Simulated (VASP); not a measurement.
Input of a VASP 6.6.1 run:

File POSCAR:

```
SiGe
1.0
    4.1017591682      0.0000000000      0.0000000000
   -2.0508795841      3.3830739427      0.0000000000
    0.0000000000      0.0000000000      6.4478110294
Ge Si
2 2
Direct
    0.3309201470      0.6618402939     -0.0009763820
    0.6690798530      0.3381597061      0.4990236180
    0.3314854329      0.6629708658      0.3759763820
    0.6685145671      0.3370291342      0.8759763820
```

File INCAR.step1:

```
SYSTEM = SiGe
PREC = Accurate
ENCUT = 520
ISMEAR = -1
SIGMA = 0.02
LREAL = .False.
LASPH = .True.
NELM = 60
NBANDS = 26
GGA = PE
ALGO = Normal
EDIFF = 1E-4
LWAVE = .True.
LCHARG = .False.
```

File INCAR.step2:

```
SYSTEM = SiGe
PREC = Accurate
ENCUT = 520
EDIFF = 1E-6
ISMEAR = -1
SIGMA = 0.02
LREAL = .False.
LASPH = .True.
NELM = 60
ALGO = Normal
ISIF = 2
LWAVE = .False.
LCHARG = .False.
METAGGA = R2SCAN
LMIXTAU = .True.
NBANDS = 26
ISTART = 1
```

Contents of KPOINTS:

```
Automatic mesh
0
Gamma
  12 12 4
  0 0 0
```

Potentials or basis: VASP PAW PBE potentials, release 64 (Ge_d, Si).

The run is started by

```bash
$ cat potpaw_PBE.64/Ge_d/POTCAR potpaw_PBE.64/Si/POTCAR > POTCAR
$ cp INCAR.step1 INCAR
$ mpirun -np 1 vasp_std > vasp.out
$ cp INCAR.step2 INCAR
$ mpirun -np 1 vasp_std > vasp.out
```

Q: Predict the largest force.

A: 0.007 eV/Å.

Q: What does it give for the band gap on the k mesh?

A: 0.08 eV, indirect (least direct gap 0.12 eV).

Q: Predict the pressure.

A: -3.7 GPa.

Stress tensor (GPa, compression positive):
```
-7.92  0.00  0.00
 0.00 -2.06  0.00
 0.00  0.00 -0.97
```

Caveat: the cell differs from its parent crystal (uniaxial x strain +5.0%); the PAW data sets were made with another functional, which shifts forces and pressure a little. A k mesh can miss the band edges.

Timing: the r2SCAN single point behind this (4 atoms in its input) needed 20 min of wall time on one MPI rank of AMD EPYC 7R43 (Zen 3). The host was shared with other jobs, which can slow a run.
